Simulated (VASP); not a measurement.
# SrFe2As2 (I4/mmm) in VASP: single point with LDA

Aim: the single point of SrFe2As2 with LDA.

Everything below comes from runs of VASP 6.6.1. Logs are shortened: lines on timing, memory, paths and dates and some standing lists are left out, and cuts for length are marked.

### 1 The cell of the first run

Symmetry: I4/mmm, No. 139, tetragonal system. The conventional cell has a = 3.871 Å, b = 3.871 Å, c = 11.238 Å, α = 90.00°, β = 90.00°, γ = 90.00°. Sr (site symmetry 4/mmm) has 10 As at 3.19 to 3.99 Å and 8 Fe at 3.41 Å and 4 Sr at 3.87 Å within 4.2 Å. Fe (site symmetry -4m2) has 4 As at 2.27 Å and 4 Fe at 2.74 Å within 3.0 Å. Within 3.0 Å of As (site symmetry 4mm) lie 4 Fe at 2.27 Å.

### 2 Single point, LDA

INCAR reads:

```
SYSTEM = SrFe2As2
ALGO = Fast
EDIFF = 1E-6
ENCUT = 520
GGA = CA
ISIF = 2
ISMEAR = -1
LASPH = .True.
LCHARG = .False.
LREAL = .False.
LWAVE = .False.
NBANDS = 26
NELM = 100
PREC = Accurate
SIGMA = 0.15
```

KPOINTS reads:

```
k-points
0
Gamma
  14 14 14
  0 0 0
```

POSCAR reads:

```
SrFe2As2
1.0
   -1.9353200319      1.9353200319      5.6190922379
    1.9353200319     -1.9353200319      5.6190922379
    1.9353200319      1.9353200319     -5.6190922379
Sr Fe As
1 2 2
Direct
    0.0000000000      0.0000000000      0.0000000000
    0.2500000000      0.7500000000      0.5000000000
    0.7500000000      0.2500000000      0.5000000000
    0.3550387849      0.3550387849      0.0000000000
    0.6449612151      0.6449612151      0.0000000000
```

Potentials or basis: VASP PAW LDA potentials, release 64 (Sr_sv, Fe, As).

Launch:

```bash
cat potpaw_LDA.64/Sr_sv/POTCAR potpaw_LDA.64/Fe/POTCAR potpaw_LDA.64/As/POTCAR > POTCAR
mpirun -np 1 vasp_std > vasp.out
```

OUTCAR:

```text
SYSTEM = SrFe2As2
   EDIFF = 1E-6
   ENCUT = 520
   GGA = CA
   ISIF = 2
   ISMEAR = -1
   LASPH = .True.
   LREAL = .False.
   NELM = 100
   PREC = Accurate

 ion  position               nearest neighbor table
   1  0.000  0.000  0.000-   5 3.19   5 3.19   5 3.19   4 3.19   5 3.19   4 3.19   4 3.19   4 3.19
                             2 3.41   3 3.41   3 3.41   2 3.41   3 3.41   2 3.41   2 3.41   3 3.41
   2  0.250  0.750  0.500-   4 2.27   5 2.27   4 2.27   5 2.27   3 2.74   3 2.74   3 2.74   3 2.74
                             1 3.41   1 3.41   1 3.41   1 3.41
   3  0.750  0.250  0.500-   4 2.27   5 2.27   4 2.27   5 2.27   2 2.74   2 2.74   2 2.74   2 2.74
                             1 3.41   1 3.41   1 3.41   1 3.41
   4  0.355  0.355  0.000-   2 2.27   3 2.27   2 2.27   3 2.27   1 3.19   1 3.19   1 3.19   1 3.19
                             1 3.99
   5  0.645  0.645  0.000-   2 2.27   3 2.27   2 2.27   3 2.27   1 3.19   1 3.19   1 3.19   1 3.19
                             1 3.99

  LATTYP: Found a body centered tetragonal cell.
 ALAT       =     3.8706400638
 C/A-ratio  =     2.9034434333

  Lattice vectors:

 A1 = (  -1.9353200319,   1.9353200319,   5.6190922379)
 A2 = (   1.9353200319,  -1.9353200319,   5.6190922379)
 A3 = (   1.9353200319,   1.9353200319,  -5.6190922379)

Analysis of symmetry for initial positions (statically):
=====================================================================
 Subroutine PRICEL returns:
 Original cell was already a primitive cell.

 Routine SETGRP: Setting up the symmetry group for a
 body centered tetragonal supercell.

 Subroutine GETGRP returns: Found 16 space group operations
 (whereof 16 operations were pure point group operations)
 out of a pool of 16 trial point group operations.

The static configuration has the point symmetry D_4h.

Analysis of symmetry for dynamics (positions and initial velocities):
=====================================================================
 Subroutine PRICEL returns:
 Original cell was already a primitive cell.

 Routine SETGRP: Setting up the symmetry group for a
 body centered tetragonal supercell.

 Subroutine GETGRP returns: Found 16 space group operations
 (whereof 16 operations were pure point group operations)
 out of a pool of 16 trial point group operations.

The dynamic configuration has the point symmetry D_4h.

 Subroutine INISYM returns: Found 16 space group operations
 (whereof 16 operations are pure point group operations),
 and found     1 'primitive' translations

----------------------------------------------------------------------------------------

                                     Primitive cell

  volume of cell :      84.1844

  direct lattice vectors                    reciprocal lattice vectors
    -1.935320032  1.935320032  5.619092238     0.000000000  0.258355203  0.088982344
     1.935320032 -1.935320032  5.619092238     0.258355203  0.000000000  0.088982344
     1.935320032  1.935320032 -5.619092238     0.258355203  0.258355203  0.000000000

  length of vectors
     6.250209983  6.250209983  6.250209983     0.273249462  0.273249462  0.365369432

  position of ions in fractional coordinates (direct lattice)
     0.000000000  0.000000000  0.000000000
     0.250000000  0.750000000  0.500000000
     0.750000000  0.250000000  0.500000000
     0.355038785  0.355038785  0.000000000
     0.644961215  0.644961215  0.000000000

  ion indices of the primitive-cell ions
   primitive index   ion index
                 1           1
                 2           2
                 3           3
                 4           4
                 5           5

----------------------------------------------------------------------------------------

 KPOINTS: k-points

Automatic generation of k-mesh.
 Grid dimensions read from file:
 generate k-points for:   14   14   14

 Generating k-lattice:

  Cartesian coordinates                     Fractional coordinates (reciprocal lattice)
     0.000000000  0.018453943  0.006355882     0.071428571  0.000000000  0.000000000
     0.018453943  0.000000000  0.006355882     0.000000000  0.071428571  0.000000000
     0.018453943  0.018453943  0.000000000     0.000000000  0.000000000  0.071428571

  Length of vectors
     0.019517819  0.019517819  0.026097817

  Shift w.r.t. Gamma in fractional coordinates (k-lattice)
     0.000000000  0.000000000  0.000000000

 Subroutine IBZKPT returns following result:
 ===========================================

 Found    244 irreducible k-points:

 Following reciprocal coordinates:
            Coordinates               Weight
  0.000000  0.000000  0.000000      1.000000
  0.071429  0.000000 -0.000000      8.000000
  0.142857  0.000000  0.000000      8.000000
  0.214286  0.000000  0.000000      8.000000
  0.285714 -0.000000  0.000000      8.000000
  0.357143  0.000000 -0.000000      8.000000
[... 16 lines left out ...]
  0.214286  0.142857  0.000000     16.000000
  0.285714  0.142857  0.000000     16.000000
 [... further k-points ...]
   k-points           NKPTS =    244   k-points in BZ     NKDIM =    244   number of bands    NBANDS=     26
   number of dos      NEDOS =    301   number of ions     NIONS =      5
   total plane-waves  NPLWV = 110592
   dimension x,y,z NGX =    48 NGY =   48 NGZ =   48
   dimension x,y,z NGXF=    96 NGYF=   96 NGZF=   96
   ions per type =               1   2   2
   NGX,Y,Z   is equivalent  to a cutoff of  12.77, 12.77, 12.77 a.u.
   NGXF,Y,Z  is equivalent  to a cutoff of  25.53, 25.53, 25.53 a.u.
 SYSTEM =  SrFe2As2
   PREC   = accura    normal or accurate (medium, high low for compatibility)
   ISTART =      0    job   : 0-new  1-cont  2-samecut
   ICHARG =      2    charge: 1-file 2-atom 10-const
   ISPIN  =      1    spin polarized calculation?
   LNONCOLLINEAR =      F non collinear calculations
   LSORBIT =      F    spin-orbit coupling
   LASPH  =      T    aspherical Exc in radial PAW
   ENCUT  =  520.0 eV  38.22 Ry    6.18 a.u.  11.62 11.62 11.62*2*pi/ulx,y,z
   NELM   =    100;   NELMIN=  2; NELMDL= -5     # of ELM steps
   EDIFF  = 0.1E-05   stopping-criterion for ELM
   LREAL  =      F    real-space projection
   EDIFFG = 0.1E-04   stopping-criterion for IOM
   NSW    =      0    number of steps for IOM
   IBRION =     -1    ionic relax: 0-MD 1-quasi-New 2-CG
   NFREE  =      0    steps in history (QN), initial steepest desc. (CG)
   ISIF   =      2    stress and relaxation
   ISYM   =      2    0-nonsym 1-usesym 2-fastsym
   POTIM  = 0.5000    time-step for ionic-motion
   TEBEG  =    0.0;   TEEND  =   0.0 temperature during run
   PSTRESS=    0.0 pullay stress
   NELECT =      36.0000    total number of electrons
   NUPDOWN=      -1.0000    fix difference up-down
   EMIN   =  10.00;   EMAX   =-10.00  energy-range for DOS
   EFERMI =   0.00;   METHOD = LEGACY
   ISMEAR =    -1;   SIGMA  =   0.15  broadening in eV -4-tet -1-fermi 0-gaus
   EFERMI_NEDOS =   21; number of points for ismear=-14 and -15
   IALGO  =     68    algorithm
   IMIX   =      4    mixing-type and parameters
     AMIX     =   0.40;   BMIX     =  1.00
     AMIX_MAG =   1.60;   BMIX_MAG =  1.00
  volume/ion in A,a.u.               =      16.84       113.62
  Fermi-wavevector in a.u.,A,eV,Ry     =   1.233384  2.330758 20.697684  1.521237
  Thomas-Fermi vector in A             =   2.368117
   LORBIT       =      0    0 simple, 1 ext, 2 COOP (PROOUT), +10 PAW based schemes
   GGA     = CA    functional components
   LHFCALC =     F    Hartree Fock is set to
   AEXX    =    0.0000 exact exchange contribution
   IVDW    =     0    specifies the selected vdW correction
   LEPSILON=     F    determine dielectric tensor
   LRPA    =     F    only Hartree local field effects (RPA)
 non-spin polarized calculation
 RMM-DIIS sequential band-by-band and
  energy-cutoff  :      520.00
  volume of cell :       84.18
 maximum number of plane-waves:      2288
   NGX = 23   NGY = 23   NGZ = 23

 number of electron      36.0000005 magnetization

 Free energy of the ion-electron system (eV)
  ---------------------------------------------------
  ext. energy  EPLUGINS =         0.00000000
  ---------------------------------------------------
  free energy    TOTEN  =       -34.74307391 eV

  energy without entropy =      -34.48464775  energy(sigma->0) =      -34.61386083

 E-fermi :   5.8762     XC(G=0): -11.3636

 val. band max:        5.8748564089   @ k =  -0.2857  -0.3571   0.2143
 cond. band min:       5.8773483965   @ k =  -0.4286  -0.4286   0.0714
 fundamental gap:      0.0024919876
 Fermi energy:         5.8762348318

 k-point     1 :       0.0000    0.0000    0.0000
  band No.  band energies     occupation
      1     -29.1619      2.00000
      2     -11.3821      2.00000
      3     -11.2851      2.00000
      4     -11.2851      2.00000
      5      -7.1869      2.00000
      6      -4.9686      2.00000
[... 18 lines left out ...]
     25      11.0677      0.00000
     26      11.0938      0.00000

 k-point     2 :       0.0714    0.0000   -0.0000
  band No.  band energies     occupation
      1     -29.1608      2.00000
      2     -11.3785      2.00000
      3     -11.3092      2.00000
      4     -11.2830      2.00000
      5      -7.1342      2.00000
      6      -4.9845      2.00000
[... 18 lines left out ...]
     25      10.8778      0.00000
     26      11.2512      0.00000

 k-point     3 :       0.1429    0.0000    0.0000
  band No.  band energies     occupation
      1     -29.1578      2.00000
      2     -11.3766      2.00000
      3     -11.3668      2.00000
      4     -11.2770      2.00000
      5      -6.9833      2.00000
      6      -5.0305      2.00000
[... 572 lines left out ...]
 k-point    23 :       0.2143    0.1429    0.0000
  band No.  band energies     occupation
      1     -29.1493      2.00000
      2     -11.4557      2.00000
      3     -11.3468      2.00000
      4     -11.3408      2.00000
      5      -6.5540      2.00000
      6      -5.1665      2.00000
[... 18 lines left out ...]
     25      10.4100      0.00000
     26      10.9234      0.00000

 k-point    24 :       0.2857    0.1429    0.0000
  band No.  band energies     occupation
      1     -29.1445      2.00000
      2     -11.5457      2.00000
      3     -11.3331      2.00000
      4     -11.3252      2.00000
      5      -6.3013      2.00000
      6      -5.2330      2.00000
[... 18 lines left out ...]
     25      10.5754      0.00000
     26      10.6926      0.00000

 [... further k-points ...]

------------------------ aborting loop because EDIFF is reached ----------------------------------------

  FORCE on cell =-STRESS in cart. coord.  units (eV):
  Direction    XX          YY          ZZ          XY          YZ          ZX
  --------------------------------------------------------------------------------------
  -------------------------------------------------------------------------------------
  Total        0.4055760      0.4055760      0.2222634      0.0000000      0.0000000      0.0000000
  in kB        7.7188238      7.7188238      4.2300635      0.0000000      0.0000000      0.0000000
  external PRESSURE =       6.5559037 kB  Pullay stress =       0.0000000 kB

 VOLUME and BASIS-vectors are now :
 -----------------------------------------------------------------------------
  energy-cutoff  :      520.00
  volume of cell :       84.18
      direct lattice vectors                 reciprocal lattice vectors
    -1.935320032  1.935320032  5.619092238     0.000000000  0.258355203  0.088982344
     1.935320032 -1.935320032  5.619092238     0.258355203  0.000000000  0.088982344
     1.935320032  1.935320032 -5.619092238     0.258355203  0.258355203  0.000000000

 POSITION                                       TOTAL-FORCE (eV/Angst)
 -----------------------------------------------------------------------------------
      0.00000      0.00000      0.00000        -0.000000     -0.000000     -0.000000
      1.93532      0.00000      2.80955        -0.000000     -0.000000     -0.000000
      0.00000      1.93532      2.80955        -0.000000     -0.000000     -0.000000
      0.00000      0.00000      3.98999        -0.000000     -0.000000      0.041515
      0.00000      0.00000      7.24819         0.000000      0.000000     -0.041515
 -----------------------------------------------------------------------------------
    total drift:                                0.000000     -0.000000      0.000000

  FREE ENERGIE OF THE ION-ELECTRON SYSTEM (eV)
  ---------------------------------------------------
  free  energy   TOTEN  =       -34.7430739135 eV

  energy  without entropy=      -34.4846477482  energy(sigma->0) =      -34.61386083
```

Wall time 38 min (1 thread of Intel Xeon Platinum 8259CL at 2.50GHz (Skylake/Cascade Lake), shared host); peak memory 0.69 GiB.

What came out:

```yaml
Free_energy: -34.7431 eV
Pressure: 0.7 GPa
Largest_force: 0.042 eV/Å
Band_gap_on_the_k_mesh: zero (bands 18 and 19 overlap by 1.01 eV)
```

Forces in eV/Å, atoms in the order of the input:
```
Sr   0.000  0.000  0.000
Fe   0.000  0.000  0.000
Fe   0.000  0.000  0.000
As   0.000  0.000  0.042
As   0.000  0.000 -0.042
```

Stress tensor (GPa, compression positive):
```
0.77 0.00 0.00
0.00 0.77 0.00
0.00 0.00 0.42
```

Caveat: the run has no spin polarisation. Spin polarisation is off, so any magnetic state and its effect on volume and gap are missing.
